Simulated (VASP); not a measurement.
Set up this calculation in VASP 6.6.1, as the native input.

```yaml
Task: relaxation of cell and atoms
Functional: r2SCAN
Potentials_or_basis: VASP PAW PBE potentials, release 64 (Si)
Cutoff: 550 eV
k_mesh: 10 × 10 × 10
Occupations: gaussian, width 0.02 eV
Spin: no spin polarisation
Dipole_correction: no
Further_INCAR_settings: ALGO = Normal; EDIFF = 1e-07; IBRION = 2; EDIFFG = -0.002; NSW = 100; ISIF = 3
```

The system is Si.

```
Si
1.0
     0.00000    2.71850    2.71850
     2.71850    0.00000    2.71850
     2.71850    2.71850    0.00000
Si
2
Direct
  0.50000 0.50000 0.50000
  0.75000 0.75000 0.75000
```

The input as run:

POSCAR

```
Si
1.0
    0.0000000000      2.7185000000      2.7185000000
    2.7185000000      0.0000000000      2.7185000000
    2.7185000000      2.7185000000      0.0000000000
Si
2
Direct
    0.5000000000      0.5000000000      0.5000000000
    0.7500000000      0.7500000000      0.7500000000
```

INCAR.step1

```
SYSTEM = Si
PREC = Accurate
ENCUT = 550
ISMEAR = 0
SIGMA = 0.02
LREAL = .FALSE.
LASPH = .TRUE.
NELM = 120
GGA = PE
ALGO = Normal
EDIFF = 1E-5
LWAVE = .TRUE.
LCHARG = .FALSE.
GGA_COMPAT = .FALSE.
IBRION = 2
ISIF = 3
EDIFFG = -0.005
NELMIN = 4
NSW = 100
```

INCAR.step2

```
SYSTEM = Si
PREC = Accurate
ENCUT = 550
EDIFF = 1E-7
ISMEAR = 0
SIGMA = 0.02
LREAL = .FALSE.
LASPH = .TRUE.
NELM = 120
ALGO = Normal
ISIF = 3
LWAVE = .FALSE.
LCHARG = .FALSE.
METAGGA = R2SCAN
LMIXTAU = .TRUE.
IBRION = 2
NSW = 100
EDIFFG = -0.002
ISTART = 1
GGA_COMPAT = .FALSE.
NELMIN = 4
```

KPOINTS

```
Automatic mesh
0
G
  10 10 10
  0 0 0
```

Potentials or basis: VASP PAW PBE potentials, release 64 (Si).

Run with:

```sh
$ cat potpaw_PBE.64/Si/POTCAR > POTCAR
$ cp INCAR.step1 INCAR
$ mpirun -np 1 vasp_std > vasp.out
$ cp INCAR.step2 INCAR
$ mpirun -np 1 vasp_std > vasp.out
```

It gave:

The relaxed volume is 20.12 Å³/atom, the relaxed cell is a = 3.846 Å, b = 3.846 Å, c = 3.846 Å, α = 60.00°, β = 60.00°, γ = 60.00° and the space group after relaxing (to 0.1 Å) is Fd-3m (No. 227). The energy gained by relaxing is 0.0 meV/atom and the ionic steps are 3. The pressure after relaxing is 0.0 GPa and the band gap on the k mesh is 0.79 eV (least direct gap 2.76 eV).

Caveat: the PAW data sets were made with another functional, which shifts forces and pressure a little.

Run time: 3.7 min on 1 thread of Intel(R) Xeon(R) Processor (Emerald Rapids) (shared host), peak memory 0.17 GiB.
